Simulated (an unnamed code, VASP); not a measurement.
# Two plane-wave programs on Sn2PbO3

```xyz
12
Lattice="3.9526 -0.0004 -0.0020 -0.0006 3.8966 -0.0020 -0.0080 -0.0077 15.9412" Properties=species:S:1:pos:R:3 pbc="T T T"
Sn    1.9771   -0.0053    9.3344
Sn    0.0012    1.9440   11.6179
Sn   -0.0092    1.9447    6.6056
Sn    1.9669   -0.0048    4.3220
Pb    1.9678   -0.0072   14.7012
Pb   -0.0001    1.9501    1.2366
O     1.9770    1.9434   10.4884
O     3.9536   -0.0051   10.4635
O     1.9756    1.9493    0.0136
O     0.0002    0.0009   -0.0169
O     3.9435   -0.0048    5.4495
O     1.9669    1.9440    5.4745
```

Change from the starting cell: cell x1, atoms moved at random (sigma 0.05 Å) and cell strained at random (1.5 %), then relaxed without symmetry.

Alike in both runs: functional PBE; k mesh 4 × 4 × 1; occupations gaussian, width 0.1 eV; no spin polarisation.

The unnamed code relaxed the structure, and its values are those at the end. VASP's run is a single point on that final structure, the one shown.

```csv
,VASP,unnamed code
version,VASP 6.6.1,unnamed code
potentials or method,"VASP PAW PBE potentials, release 64 (Sn_d, Pb_d, O)","scalar-relativistic, plane waves, PAW"
plane-wave cutoff (eV),600,420
valence electrons in the cell,120,120
```

|  | VASP | unnamed code | unnamed code less VASP |
| --- | --- | --- | --- |
| gap on the k mesh at the Fermi level (eV) | 0.98 | 0.97 | -0.008 |
| least direct gap on the mesh (eV) | 1.62 | 1.67 | +0.043 |
| pressure (GPa) | 0.1 | 0.0 | -0.08 |
| rms of the force components (eV/Å) | 0.025 | 0.002 | -0.0226 |

Spin-orbit coupling is off throughout.

Run times:

|  | unnamed code | VASP |
| --- | --- | --- |
| wall time | 113 s | not given |
| run on | 1 thread | 1 core |
| processor | AMD EPYC 7R43 (Zen 3) | virtual AMD Turin |
| launch command | `dft run input.yaml --threads 1 --pin off --max-ram 2560MiB --backend cpu --events-out ev --progress --plain --runs-dir out` | `mpirun -np 1 vasp_std > vasp.out` |

Each time is that of a single run on a host shared with other jobs, which can slow it. The unnamed code's time covers its whole relaxation, of 6 steps. The unnamed code was a development build.
